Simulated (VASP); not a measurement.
Set up this calculation in VASP 6.6.1, as the native input.

- Task: single point
- Functional: r2SCAN
- Potentials or basis: VASP PAW PBE potentials, release 64 (In_d, Sb)
- Cutoff: 440 eV
- k mesh: 4 × 4 × 2
- Occupations: fermi-dirac, width 0.05 eV
- Spin: no spin polarisation
- Dipole correction: no
- Further INCAR settings: ALGO = Normal; EDIFF = 1e-06; NBANDS = 26

The system is InSb.

```
In Sb
1.0
     3.26004    3.26004    0.00000
    -3.26004    3.26004    0.00000
     0.00000    0.00000    6.50989
In Sb
2 2
Cartesian
  0.0000 0.0000 0.0000
  0.0000 3.2600 3.2549
  1.6300 1.6300 1.6275
  -1.6300 1.6300 4.8824
```

These files were run (other wordings do the same):

POSCAR

```
InSb
1.0
    3.2600430000      3.2600430000      0.0000000000
   -3.2600430000      3.2600430000      0.0000000000
    0.0000000000      0.0000000000      6.5098900000
In Sb
2 2
Direct
    0.0000000000      0.0000000000      0.0000000000
    0.5000000000      0.5000000000      0.5000000000
    0.5000000000      0.0000000000      0.2500000000
    0.0000000000      0.5000000000      0.7500000000
```

INCAR.step1

```
SYSTEM = InSb
PREC = Accurate ; ENCUT = 440
ISMEAR = -1 ; SIGMA = 0.05
LREAL = .False. ; LASPH = .True.
NELM = 120 ; NBANDS = 26
GGA = PE ; ALGO = Normal
EDIFF = 1E-5 ; LWAVE = .True.
LCHARG = .False. ; GGA_COMPAT = .False.
```

INCAR.step2

```
SYSTEM = InSb
PREC = Accurate ; ENCUT = 440
EDIFF = 1E-6 ; ISMEAR = -1
SIGMA = 0.05 ; LREAL = .False.
LASPH = .True. ; NELM = 120
ALGO = Normal ; ISIF = 2
LWAVE = .False. ; LCHARG = .True.
METAGGA = R2SCAN ; LMIXTAU = .True.
LELF = .True. ; LVHAR = .True.
NBANDS = 26 ; ISTART = 1
GGA_COMPAT = .False.
```

KPOINTS

```
regular mesh
0
Gamma
  4 4 2
  0 0 0
```

Potentials or basis: VASP PAW PBE potentials, release 64 (In_d, Sb).

Run with:

```console
$ cat potpaw_PBE.64/In_d/POTCAR potpaw_PBE.64/Sb/POTCAR > POTCAR
$ cp INCAR.step1 INCAR
$ mpirun -np 1 vasp_std > vasp.out
$ cp INCAR.step2 INCAR
$ mpirun -np 1 vasp_std > vasp.out
```

Results of the run:

| Property | Result |
| --- | --- |
| Pressure | 1.0 GPa |
| Band gap on the k mesh | 0.12 eV |

Caveat: the k points lie up to 0.48 Å⁻¹ apart; semilocal functionals underestimate gaps, and a narrow one can read as zero; the PAW data sets were made with another functional, which shifts forces and pressure a little; spin-orbit coupling is left out, which moves the levels of the heavy elements.

It took 110 s on 1 thread of Intel Xeon 8481C (shared host), peak memory 0.23 GiB.
